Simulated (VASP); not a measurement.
# Ge (Fmmm) in VASP: notebook, part 2 of 2

VASP 6.6.1. The steps go on from the part before.

### 4 Single point, r2SCAN

This run uses another cell than the first one, of 18.64 Å³/atom.

POSCAR

```
Ge
1.0
    0.0000000000      2.8467387326      5.0465209841
    2.5949483446      0.0000000000      5.0465209841
    2.5949483446      2.8467387326      0.0000000000
Ge
4
Direct
    0.7818700000      0.7818700000      0.2181300000
    0.2181300000      0.2181300000      0.7818700000
    0.2735100000      0.7264900000      0.2735100000
    0.7264900000      0.2735100000      0.7264900000
```

INCAR.step1

```
PREC = Accurate
ENCUT = 520
ISMEAR = 0
SIGMA = 0.1
LREAL = F
LASPH = T
NELM = 60
NBANDS = 36
GGA = PE
ALGO = Normal
EDIFF = 1E-4
LWAVE = T
LCHARG = F
```

INCAR.step2

```
PREC = Accurate
ENCUT = 520
EDIFF = 1E-6
ISMEAR = 0
SIGMA = 0.1
LREAL = F
LASPH = T
NELM = 60
ALGO = Normal
ISIF = 2
LWAVE = F
LCHARG = F
METAGGA = R2SCAN
LMIXTAU = T
NBANDS = 36
ISTART = 1
```

KPOINTS

```
Automatic mesh
0
Gamma
  6 6 6
```

Potentials or basis: VASP PAW PBE potentials, release 64 (Ge_d).

Run with:

```sh
> cat potpaw_PBE.64/Ge_d/POTCAR > POTCAR
> cp INCAR.step1 INCAR
> mpirun -np 1 vasp_std > vasp.out
> cp INCAR.step2 INCAR
> mpirun -np 1 vasp_std > vasp.out
```

OUTCAR:

```text
PREC = Accurate
   ENCUT = 520
   EDIFF = 1E-6
   ISMEAR = 0
   LREAL = F
   LASPH = T
   NELM = 60
   ISIF = 2
   METAGGA = R2SCAN
   ISTART = 1

 ion  position               nearest neighbor table
   1  0.782  0.782  0.218-   2 2.67   2 2.67   3 2.70   4 2.70   2 2.92   2 2.92
   2  0.218  0.218  0.782-   1 2.67   1 2.67   3 2.70   4 2.70   1 2.92   1 2.92
   3  0.274  0.726  0.274-   4 2.58   4 2.61   4 2.61   2 2.70   1 2.70
   4  0.726  0.274  0.726-   3 2.58   3 2.61   3 2.61   2 2.70   1 2.70

  LATTYP: Found a face centered orthorhombic cell.
 ALAT       =     5.1898966892
 B/A-ratio  =     1.0970309827
 C/A-ratio  =     1.9447481468

  Lattice vectors:

 A1 = (   0.0000000000,   2.8467387326,   5.0465209841)
 A2 = (   2.5949483446,   0.0000000000,   5.0465209841)
 A3 = (   2.5949483446,   2.8467387326,   0.0000000000)

Analysis of symmetry for initial positions (statically):
=====================================================================
 Subroutine PRICEL returns:
 Original cell was already a primitive cell.

 Routine SETGRP: Setting up the symmetry group for a
 face centered orthorhombic supercell.

 Subroutine GETGRP returns: Found  8 space group operations
 (whereof  8 operations were pure point group operations)
 out of a pool of  8 trial point group operations.

The static configuration has the point symmetry D_2h.

Analysis of symmetry for dynamics (positions and initial velocities):
=====================================================================
 Subroutine PRICEL returns:
 Original cell was already a primitive cell.

 Routine SETGRP: Setting up the symmetry group for a
 face centered orthorhombic supercell.

 Subroutine GETGRP returns: Found  8 space group operations
 (whereof  8 operations were pure point group operations)
 out of a pool of  8 trial point group operations.

The dynamic configuration has the point symmetry D_2h.

 Subroutine INISYM returns: Found  8 space group operations
[... 120 lines left out ...]
     AMIX     =   0.40;   BMIX     =  1.00
     AMIX_MAG =   1.60;   BMIX_MAG =  1.00
  volume/ion in A,a.u.               =      18.64       125.79
  Fermi-wavevector in a.u.,A,eV,Ry     =   1.488120  2.812140 30.130129  2.214502
  Thomas-Fermi vector in A             =   2.601195
   LORBIT       =      0    0 simple, 1 ext, 2 COOP (PROOUT), +10 PAW based schemes
   METAGGA = R2SCAN    functional components
   LHFCALC =     F    Hartree Fock is set to
   AEXX    =    0.0000 exact exchange contribution
   IVDW    =     0    specifies the selected vdW correction
   LEPSILON=     F    determine dielectric tensor
   LRPA    =     F    only Hartree local field effects (RPA)
 non-spin polarized calculation
 Gauss-broadening in eV      SIGMA  =   0.10
  energy-cutoff  :      520.00
  volume of cell :       74.56
 maximum number of plane-waves:      2026
 NGX is ok and might be reduce to    48

 number of electron      56.0000004 magnetization

 Free energy of the ion-electron system (eV)
  ---------------------------------------------------
  ext. energy  EPLUGINS =         0.00000000
  ---------------------------------------------------
  free energy    TOTEN  =       -54.01273298 eV

  energy without entropy =      -54.00439226  energy(sigma->0) =      -54.00856262

 E-fermi :   6.7054     XC(G=0): -12.3382

 val. band max:        6.6949149940   @ k =   0.5000  -0.1667   0.3333
 cond. band min:       6.7246309888   @ k =  -0.3333   0.0000   0.1667
 fundamental gap:      0.0297159949
 Fermi energy:         6.7053979922

 k-point     1 :       0.0000    0.0000    0.0000
  band No.  band energies     occupation
      1     -18.9086      2.00000
      2     -18.8396      2.00000
      3     -18.8050      2.00000
      4     -18.7968      2.00000
      5     -18.7845      2.00000
      6     -18.7773      2.00000
[... 925 lines left out ...]
     35      13.3413      0.00000
     36      14.0039      0.00000

 [... further k-points ...]

------------------------ aborting loop because EDIFF is reached ----------------------------------------

  FORCE on cell =-STRESS in cart. coord.  units (eV):
  Direction    XX          YY          ZZ          XY          YZ          ZX
  --------------------------------------------------------------------------------------
  -------------------------------------------------------------------------------------
  Total        1.1110672      0.0695676     -0.1705026     -0.0000000      0.0000000      0.0000000
  in kB       23.8755006      1.4949238     -3.6638966     -0.0000000      0.0000000      0.0000000
  external PRESSURE =       7.2355093 kB  Pullay stress =       0.0000000 kB

 VOLUME and BASIS-vectors are now :
 -----------------------------------------------------------------------------
  energy-cutoff  :      520.00
  volume of cell :       74.56
      direct lattice vectors                 reciprocal lattice vectors
     0.000000000  2.846738733  5.046520984    -0.192682063  0.175639582  0.099078157
     2.594948345  0.000000000  5.046520984     0.192682063 -0.175639582  0.099078157
     2.594948345  2.846738733  0.000000000     0.192682063  0.175639582 -0.099078157

 POSITION                                       TOTAL-FORCE (eV/Angst)
 -----------------------------------------------------------------------------------
      2.59495      2.84674      7.89145         0.000000      0.000000      0.034733
      2.59495      2.84674      2.20160         0.000000      0.000000     -0.034733
      2.59495      1.55722      5.04652         0.000000     -0.002062      0.000000
      2.59495      4.13625      5.04652        -0.000000      0.002062      0.000000
 -----------------------------------------------------------------------------------
    total drift:                                0.000000      0.000000      0.000000

  FREE ENERGIE OF THE ION-ELECTRON SYSTEM (eV)
  ---------------------------------------------------
  free  energy   TOTEN  =       -54.0127329769 eV

  energy  without entropy=      -54.0043922568  energy(sigma->0) =      -54.00856262
```

Run time: 6.2 min. Hardware: 1 thread of Intel Xeon Platinum 8375C at 2.90GHz (Ice Lake), shared host; peak memory 0.29 GiB.

Results:

| Quantity | Value |
| --- | --- |
| Free energy | -54.0127 eV |
| Pressure | 0.7 GPa |
| Largest force | 0.035 eV/Å |
| Band gap on the k mesh | zero (bands 28 and 29 overlap by 3.70 eV) |

Forces on the atoms (eV/Å):
```
Ge   0.000  0.000  0.035
Ge   0.000  0.000 -0.035
Ge   0.000 -0.002  0.000
Ge   0.000  0.002  0.000
```

Stress tensor (GPa, compression positive):
```
 2.39  0.00  0.00
 0.00  0.15  0.00
 0.00  0.00 -0.37
```

Levels at points of the mesh, in eV from the Fermi level:
```csv
k point,band 26,band 27,band 28,band 29,band 30,band 31
"(0.00, 0.00, 0.00)",-2.73,-2.33,-2.20,-1.89,3.20,4.05
"(0.50, 0.00, 0.00)",-1.86,-1.02,0.69,0.91,1.20,2.64
"(0.50, 0.50, 0.00)",-2.13,-0.34,0.67,1.14,1.39,2.00
"(0.50, 0.00, 0.50)",-4.53,-3.46,-2.88,-1.46,-0.97,3.91
"(0.00, 0.50, 0.50)",-5.80,-3.50,-2.43,-2.16,3.06,4.01
```

Caveat: the PAW data sets were made with another functional, which shifts forces and pressure a little.

### 5 The runs side by side

```tsv
cell	gap on the mesh (eV)	pressure (GPa)	largest force (eV/Å)
a = 5.628, b = 5.512, c = 3.742 Å, angles 72.1, 68.7, 39.2°, 4 atoms	none	9.3	0.10
a = 5.712, b = 5.595, c = 3.798 Å, angles 72.1, 68.7, 39.2°, 4 atoms	none	4.5	0.03
a = 5.794, b = 5.675, c = 3.852 Å, angles 72.1, 68.7, 39.2°, 4 atoms	none	0.7	0.03
```

Alike in all rows: task single point; level r2SCAN; potentials or basis VASP PAW PBE potentials, release 64 (Ge_d); no spin polarisation; k mesh 6 × 6 × 6; cutoff (eV) 520; smearing gaussian 0.1 eV.

Caveats: the PAW data sets were made with another functional, which shifts forces and pressure a little; the cell stands under pressure (at least some runs).

Total energies depend on the potentials used, so only differences within one code and one set of settings carry meaning.

The gap in the log of VASP goes by the Fermi energy; the results here count the filled bands.